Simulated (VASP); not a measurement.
# CSO in VASP: a series of runs, part 2 of 2

VASP 6.6.1. The steps go on from the part before.

## 5. Single point, PBE

Input file INCAR:

```
ALGO     = Normal         # electronic algorithm
EDIFF    = 1E-6           # SCF threshold, eV
ENCUT    = 520            # plane-wave cutoff, eV
GGA      = PE             # functional
ISIF     = 2              # what is computed and relaxed
ISMEAR   = -1             # smearing method
LASPH    = True           # aspherical terms in the spheres
LCHARG   = False          # write CHGCAR
LREAL    = Auto         
LWAVE    = False          # write WAVECAR
NBANDS   = 82             # bands
NELM     = 80             # most SCF steps
PREC     = Accurate       # precision mode
SIGMA    = 0.02           # smearing width, eV
```

Input file KPOINTS:

```
k-points
0
Gamma
  1 1 1
```

Input file POSCAR:

```
CSO
1.0
    9.5214660000      0.0000000000      0.0000000000
    0.0000000000      9.5214660000      0.0000000000
    0.0000000000      0.0000000000      9.5214660000
O C S
8 8 8
Direct
    0.6762193973      0.7050384888      0.1318704494
    0.7741454940      0.1199710213      0.3111705697
    0.8005804988      0.7225988099      0.5788184299
   -0.0515361815      0.5079049802      0.0178333883
    0.1098570325      0.7789136673      0.3134181228
    0.3659835576      0.3605957318      0.7820329348
    0.2980738470      0.5442124143      0.4230335959
    0.4638991517      0.0668489495      0.8940850075
    0.6313313517      0.5991304280      0.1751726047
    0.7609647506      0.1688920593      0.4193576913
    0.7925670270      0.7757838971      0.6914796524
   -0.1137534913      0.4046750784     -0.0135693390
    0.1117474977      0.8312165375      0.4267095004
    0.4100944119      0.4682262164      0.8080688415
    0.2092114807      0.4850408540      0.4768383356
    0.4205444834     -0.0014913670      0.9899946080
    0.5494532039      0.4646763429      0.2277485421
    0.7230819288      0.2317290216      0.5655536658
    0.7842279750      0.8348084213      0.8482202215
   -0.1731246008      0.2635098419     -0.0630890243
    0.1132073569      0.8801375755      0.5815596044
    0.4717340796      0.6200515761      0.8207139531
    0.0604948860      0.4209120738      0.5230707120
    0.3680420641     -0.0831594630      1.1156475274
```

Started as:

```sh
$ cat potpaw_PBE.64/O/POTCAR potpaw_PBE.64/C/POTCAR potpaw_PBE.64/S/POTCAR > POTCAR
$ mpirun -np 1 vasp_gam > vasp.out
```

Wall time 2.7 min (1 thread of AMD EPYC 7R13, shared host); peak memory 0.72 GiB.

The run converged. Its results:

```
Free energy            : -158.0378 eV
Pressure               : 0.8 GPa
Largest force          : 5.553 eV/Å
Band gap on the k mesh : 4.65 eV
```

Forces in eV/Å, atoms in the order of the input:
```
O    0.550  0.260  0.047
O    0.910 -1.637 -3.735
O   -0.234  0.713  1.101
O   -0.776 -0.423  0.018
O    0.009  0.840  0.773
O   -1.665 -4.086 -0.493
O    3.455  1.635 -1.142
O   -0.509 -0.877  0.953
C   -1.266 -0.840  0.272
C   -1.124  1.391  3.323
C    0.069 -0.309  0.449
C    1.684  1.497  0.257
C   -0.099 -1.245 -1.254
C    1.585  4.025  0.121
C   -5.065 -1.938  1.192
C    1.382  2.211 -2.762
S    0.821  0.572 -0.256
S    0.184  0.209  0.385
S    0.130 -0.397 -1.638
S   -0.858 -1.120 -0.274
S    0.167  0.558  0.468
S   -0.004  0.029  0.342
S    1.539  0.239  0.045
S   -0.885 -1.307  1.810
```

Stress tensor (GPa, compression positive):
```
 0.49  0.55 -0.33
 0.55  1.28  0.06
-0.33  0.06  0.70
```

Levels at points of the mesh, in eV from the valence-band top:
| k point | band 61 | band 62 | band 63 | band 64 | band 65 | band 66 | band 67 | band 68 |
| --- | --- | --- | --- | --- | --- | --- | --- | --- |
| (0.00, 0.00, 0.00) | -0.13 | -0.11 | -0.07 | 0.00 | 4.65 | 4.71 | 4.78 | 4.91 |

Caveat: the k points lie up to 0.66 Å⁻¹ apart.

## 6. Relaxation of the atoms, PBE

Input file INCAR:

```
ALGO     = Normal         # electronic algorithm
EDIFF    = 1E-7           # SCF threshold, eV
EDIFFG   = -0.3           # ionic threshold
ENCUT    = 520            # plane-wave cutoff, eV
GGA      = PE             # functional
IBRION   = 2              # ionic algorithm
ISIF     = 2              # what is computed and relaxed
ISMEAR   = -1             # smearing method
LASPH    = T              # aspherical terms in the spheres
LCHARG   = F              # write CHGCAR
LREAL    = Auto         
LWAVE    = F              # write WAVECAR
NELM     = 100            # most SCF steps
NSW      = 35             # ionic steps
PREC     = Accurate       # precision mode
SIGMA    = 0.02           # smearing width, eV
```

KPOINTS is that of step 5.

Input file POSCAR:

```
CSO
1.0
    9.5214660000      0.0000000000      0.0000000000
    0.0000000000      9.5214660000      0.0000000000
    0.0000000000      0.0000000000      9.5214660000
O C S
8 8 8
Direct
    0.4612793000      0.6699031000      0.2448117000
    0.8666579000      0.0160744000      0.4306717000
    0.6632198000      0.8853069000      0.6355531000
    0.1684486000      0.1961307000      0.2268802000
    0.0794336000      0.8604227000      0.2466203000
    0.2812554000      0.2644127000      0.6340210000
    0.3412549000      0.7036208000      0.4965970000
    0.4833940000      0.1125804000      0.8195758000
    0.4691929000      0.5556310000      0.1978486000
    0.8134894000      0.1274250000      0.4406939000
    0.7631480000      0.8546926000      0.7019112000
    0.1126665000      0.1593571000      0.1226577000
    0.1194914000      0.9104549000      0.3525374000
    0.3479808000      0.3460562000      0.6988927000
    0.2369514000      0.6446349000      0.5277053000
    0.4966963000      0.0376994000      0.9172598000
    0.4797014000      0.4038857000      0.1354850000
    0.7428855000      0.2752906000      0.4540027000
    0.8958455000      0.8140389000      0.7900301000
    0.0385919000      0.1105243000     -0.0157425000
    0.1726854000      0.9768941000      0.4931877000
    0.4365874000      0.4544730000      0.7850377000
    0.0984437000      0.5663059000      0.5690149000
    0.5143609000     -0.0617372000      1.0469772000
```

Potentials or basis: VASP PAW PBE potentials, release 64 (O, C, S).

Started as:

```sh
$ cat potpaw_PBE.64/O/POTCAR potpaw_PBE.64/C/POTCAR potpaw_PBE.64/S/POTCAR > POTCAR
$ mpirun -np 1 vasp_gam > vasp.out
```

Run time: 11 min. Hardware: 1 thread of AMD EPYC 7R13, shared host; peak memory 0.78 GiB.

It converged, with:

* Free energy: -158.3739 eV
* Energy gained by relaxing: 1.2 meV/atom
* Ionic steps: 5
* Pressure after relaxing: 0.6 GPa
* Largest force after relaxing: 0.298 eV/Å
* Band gap on the k mesh: 4.55 eV

Forces in eV/Å, atoms in the order of the input:
```
O    0.077  0.103 -0.140
O   -0.256 -0.045 -0.074
O   -0.055 -0.031  0.025
O    0.026  0.093 -0.028
O    0.023 -0.079 -0.037
O   -0.029 -0.027  0.003
O    0.093 -0.167  0.189
O    0.041 -0.037 -0.037
C    0.026  0.062  0.035
C   -0.059 -0.050 -0.040
C   -0.097 -0.006 -0.043
C    0.028  0.116 -0.025
C    0.087 -0.058  0.079
C   -0.035 -0.045 -0.098
C    0.117 -0.041  0.034
C    0.012 -0.001 -0.045
S    0.038 -0.220  0.063
S   -0.102  0.278  0.036
S    0.068 -0.050  0.102
S   -0.059  0.028 -0.160
S    0.182  0.174  0.069
S    0.090  0.168 -0.028
S   -0.220 -0.064 -0.046
S    0.003 -0.101  0.165
```

Stress tensor (GPa, compression positive):
```
 0.53 -0.26  0.06
-0.26  0.83 -0.15
 0.06 -0.15  0.59
```

Step by step:
```
step  energy change (eV)  largest force (eV/Å)  pressure (GPa)
   1              0.0000                0.6929            0.04
   2              0.1555                3.0345            1.84
   3             -0.0180                0.5870            0.47
   4              0.0456                1.8490            1.18
   5             -0.0281                0.2982            0.65
```

Final structure:
```cif
data_structure
_symmetry_space_group_name_H-M 'P 1'
_symmetry_Int_Tables_number 1
_cell_length_a 9.5215
_cell_length_b 9.5215
_cell_length_c 9.5215
_cell_angle_alpha 90.000
_cell_angle_beta 90.000
_cell_angle_gamma 90.000
_cell_volume 863.20
loop_
_atom_site_label
_atom_site_type_symbol
_atom_site_fract_x
_atom_site_fract_y
_atom_site_fract_z
_atom_site_occupancy
O1 O 0.46159 0.66942 0.24402 1
O2 O 0.86540 0.01676 0.43052 1
O3 O 0.66355 0.88506 0.63597 1
O4 O 0.16821 0.19619 0.22621 1
O5 O 0.07980 0.86060 0.24726 1
O6 O 0.28157 0.26483 0.63445 1
O7 O 0.34096 0.70278 0.49737 1
O8 O 0.48361 0.11198 0.82008 1
C1 C 0.46929 0.55531 0.19779 1
C2 C 0.81307 0.12789 0.44063 1
C3 C 0.76324 0.85456 0.70201 1
C4 C 0.11259 0.15964 0.12224 1
C5 C 0.11989 0.91032 0.35314 1
C6 C 0.34815 0.34626 0.69881 1
C7 C 0.23685 0.64424 0.52793 1
C8 C 0.49679 0.03740 0.91749 1
S1 S 0.47974 0.40452 0.13620 1
S2 S 0.74323 0.27470 0.45398 1
S3 S 0.89517 0.81415 0.78977 1
S4 S 0.03890 0.11092 0.98470 1
S5 S 0.17284 0.97695 0.49228 1
S6 S 0.43618 0.45417 0.78430 1
S7 S 0.09882 0.56670 0.56857 1
S8 S 0.51423 0.93871 0.04650 1
```

Levels at points of the mesh, in eV from the valence-band top:
```tsv
k point	band 60	band 61	band 62	band 63	band 64	band 65	band 66	band 67	band 68	band 69
(0.00, 0.00, 0.00)	-0.39	-0.32	-0.19	-0.09	0.00	4.55	4.62	4.69	4.76	4.77
```

Caveat: the k points lie up to 0.66 Å⁻¹ apart; the relaxation stopped at a loose force limit of 0.3 eV/Å, so its end isn't a converged minimum.
